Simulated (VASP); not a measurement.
Write the native input for VASP 6.6.1 that does the following.

* Task: single point
* Functional: revPBE
* Potentials or basis: VASP PAW PBE potentials, release 64 (Cr_pv)
* Cutoff: 520 eV
* k mesh: 8 × 8 × 8
* Occupations: fermi-dirac, width 0.1 eV
* Spin: no spin polarisation
* Dipole correction: no
* Further INCAR settings: ALGO = Normal; EDIFF = 1e-07; NBANDS = 12

The structure of Cr lies in POSCAR:

```
Cr
1.0
   -1.4313465391      1.4313465391      1.4313465391
    1.4313465391     -1.4313465391      1.4313465391
    1.4313465391      1.4313465391     -1.4313465391
Cr
1
Direct
    0.0000000000      0.0000000000      0.0000000000
```

One way to write it, as run:

INCAR

```
SYSTEM = Cr
PREC     = Accurate       ! precision mode
ENCUT    = 520            ! plane-wave cutoff, eV
EDIFF    = 1E-7           ! SCF threshold, eV
ISMEAR   = -1             ! smearing method
SIGMA    = 0.1            ! smearing width, eV
LREAL    = .FALSE.        ! projectors in reciprocal space
LASPH    = .TRUE.         ! aspherical terms in the spheres
NELM     = 60             ! most SCF steps
ALGO     = Normal         ! electronic algorithm
ISIF     = 2              ! what is computed and relaxed
LWAVE    = .FALSE.        ! write WAVECAR
LCHARG   = .FALSE.        ! write CHGCAR
GGA      = RE             ! functional
NBANDS   = 12             ! bands
```

KPOINTS

```
Automatic mesh
0
G
  8 8 8
  0 0 0
```

Potentials or basis: VASP PAW PBE potentials, release 64 (Cr_pv).

The run is started by

```bash
$ cat potpaw_PBE.64/Cr_pv/POTCAR > POTCAR
$ mpirun -np 1 vasp_std > vasp.out
```

It gave:

| Property | Result |
| --- | --- |
| Pressure | 0.0 GPa |
| Band gap on the k mesh | zero (band 6 reaches 13.20 eV, above the bottom of band 7 at 9.93 eV) |

Caveat: the k points lie up to 0.39 Å⁻¹ apart; the PAW data sets were made with another functional, which shifts forces and pressure a little; the run has no spin polarisation.

Wall time 5.8 s on 1 thread of AMD EPYC 7R43 64-Core Processor (Zen 3), with other jobs on the host, peak memory 0.08 GiB.
